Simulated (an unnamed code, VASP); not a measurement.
Two plane-wave programs on WS2

Contents of POSCAR:

```
WS2
1.0
    3.3075234714      0.0000000000      0.0000000000
   -1.6537617357      2.7542301441      0.0000000000
    0.0000000000      0.0000000000     30.8325707176
W S
1 2
Direct
    0.3319541934      0.6639083868      0.2918991116
    0.6673562366      0.3347124732      0.3417908065
    0.6673562366      0.3347124732      0.2420074167
```

File INCAR.step1:

```
SYSTEM = WS2
  PREC = Accurate
  ENCUT = 520
  EDIFF = 1E-5
  ISMEAR = 0
  SIGMA = 0.01
  LREAL = .FALSE.
  LASPH = .TRUE.
  NELM = 60
  ALGO = Normal
  ISIF = 2
  LWAVE = .TRUE.
  LCHARG = .FALSE.
  LDIPOL = .TRUE.
  IDIPOL = 3
  DIPOL = 0.5 0.5 0.292
  GGA = PE
  NBANDS = 20
```

File INCAR.step2:

```
SYSTEM = WS2
  PREC = Accurate
  ENCUT = 520
  EDIFF = 1E-6
  ISMEAR = 0
  SIGMA = 0.01
  LREAL = .FALSE.
  LASPH = .TRUE.
  NELM = 60
  ALGO = Normal
  ISIF = 2
  LWAVE = .FALSE.
  LCHARG = .FALSE.
  LDIPOL = .TRUE.
  IDIPOL = 3
  DIPOL = 0.5 0.5 0.292
  GGA = PE
  LHFCALC = .TRUE.
  HFSCREEN = 0.2079
  PRECFOCK = Normal
  ISTART = 1
  NBANDS = 20
```

The input KPOINTS:

```
Automatic mesh
0
G
  6 6 1
  0 0 0
```

Input for the unnamed code:

```yaml
crystal:
  lattice:
    - [3.3075234714, 0.0, 0.0]
    - [-1.6537617357, 2.7542301441, 0.0]
    - [0.0, 0.0, 30.8325707176]
  atoms:
    - { symbol: W, position: [0.3319541934, 0.6639083868, 0.2918991116] }
    - { symbol: S, position: [0.6673562366, 0.3347124732, 0.3417908065] }
    - { symbol: S, position: [0.6673562366, 0.3347124732, 0.2420074167] }
  periodic: [true, true, false]
kpoints:
  mp_grid: { grid: [6, 6, 1] }
  band_path:
    path:
      - [0.0, 0.0, 0.0]
      - [0.5, 0.0, 0.0]
      - [0.3333333333, 0.3333333333, 0.0]
      - [0.348958, 0.325521, 0.0]
    npoints: 1
hamiltonian:
  xc: hse06
scf:
  occupations: { method: fixed }
  n_extra_bands: 4
output:
  forces: true
  stress: true
  eigenvalues: true
  write_density: true
  write_potential: true
  elf: true
  volumetric_format: npy
```

Change from the starting cell: uniaxial_x strain +4.0%.

Alike in both runs: task single point; functional HSE06; k mesh 6 × 6 × 1; no spin polarisation.

|  | VASP | unnamed code |
| --- | --- | --- |
| version | VASP 6.6.1 | unnamed code |
| potentials or method | VASP PAW PBE potentials, release 64 (W_sv, S) | plane waves, PAW |
| plane-wave cutoff (eV) | 520 | 420 |
| occupations | gaussian, width 0.01 eV | fixed |
| valence electrons in the cell | 26 | 26 |

The unnamed code gave:

```
gap on the k mesh at the Fermi level (eV) : 1.77
rms of the force components (eV/Å)        : 0.090
```

Question: Estimate VASP's values.

Answer: gap on the k mesh at the Fermi level (eV): 1.79; rms of the force components (eV/Å): 0.116.

Atom by atom the forces differ by 0.026 eV/Å (rms over components). The unnamed code's warnings: stress exchange threshold loose, stress scf threshold loose.

Neither program's run includes spin-orbit coupling.

Time and hardware:

|  | unnamed code | VASP |
| --- | --- | --- |
| wall time | 27 s | not given |
| run on | 2 threads | 1 core |
| processor | AMD EPYC 7R13 (Zen 3) | Intel Xeon Platinum 8259CL (Skylake/Cascade Lake) |
| GPUs | 1 NVIDIA H100 GPU | none |
| launch command | not recorded | `mpirun -np 1 vasp_std > vasp.out` |

Each time is that of a single run on a shared host, so it is rough. A time includes anything else that the run computed. The unnamed code was a development build.
